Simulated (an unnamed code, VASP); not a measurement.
## PbO2 in VASP and in the unnamed code

```xyz
9
Lattice="-3.2390 3.2390 4.5806 3.2390 -3.2390 4.5806 3.2390 3.2390 -4.5806" Properties=species:S:1:pos:R:3 pbc="T T T"
Pb    0.0000    0.0000    0.0000
Pb    3.2390    0.0000    2.2903
Pb    0.0000    3.2390    2.2903
O     1.3912   -1.3912    6.8709
O     1.3912    1.3912    2.2903
O     0.0000    3.2390    0.0000
O    -1.3912    1.3912    6.8709
O     1.8478    1.8478   -2.2903
O     3.2390    0.0000    0.0000
```

Alike in both runs: task relaxation of cell and atoms; functional PBE; k mesh 4 × 4 × 4; occupations gaussian, width 0.1 eV; no spin polarisation.

|  | VASP | unnamed code |
| --- | --- | --- |
| version | VASP 6.6.1 | unnamed code |
| potentials or method | VASP PAW PBE potentials, release 64 (Pb_d, O) | scalar-relativistic, plane waves, PAW |
| plane-wave cutoff (eV) | 600 | 420 |
| valence electrons in the cell | 78 | 78 |

|  | VASP | unnamed code | unnamed code less VASP |
| --- | --- | --- | --- |
| gap on the k mesh at the Fermi level, each at its own relaxed structure (eV) | none | none | - |
| relaxed volume (Å³/atom) | 16.41 | 16.42 | +0.009 |
| relaxed length of the cell vector where the two differ most in proportion (Å) | 5.947 | 5.944 | -0.0028 |

A gap of «none» marks a metal or a gap that the smearing closes.

Neither program's run includes spin-orbit coupling. Noted on VASP's run: the volume moved by over 15 %.

Run times:

|  | VASP | unnamed code |
| --- | --- | --- |
| wall time | not given | 86 s |
| run on | 1 core | 1 thread |
| processor | Intel Xeon Platinum 8488C (Sapphire Rapids) | Intel Xeon Platinum 8375C (Ice Lake) |
| launch command | `mpirun -np 1 vasp_std > vasp.out` | `dft run input.yaml --threads 1 --pin off --max-ram 2560MiB --backend cpu --events-out ev --progress --plain --runs-dir out` |

Each run was timed once on a shared host, so it is rough. The unnamed code's time covers its whole relaxation, of 10 steps. The unnamed code was a development build.
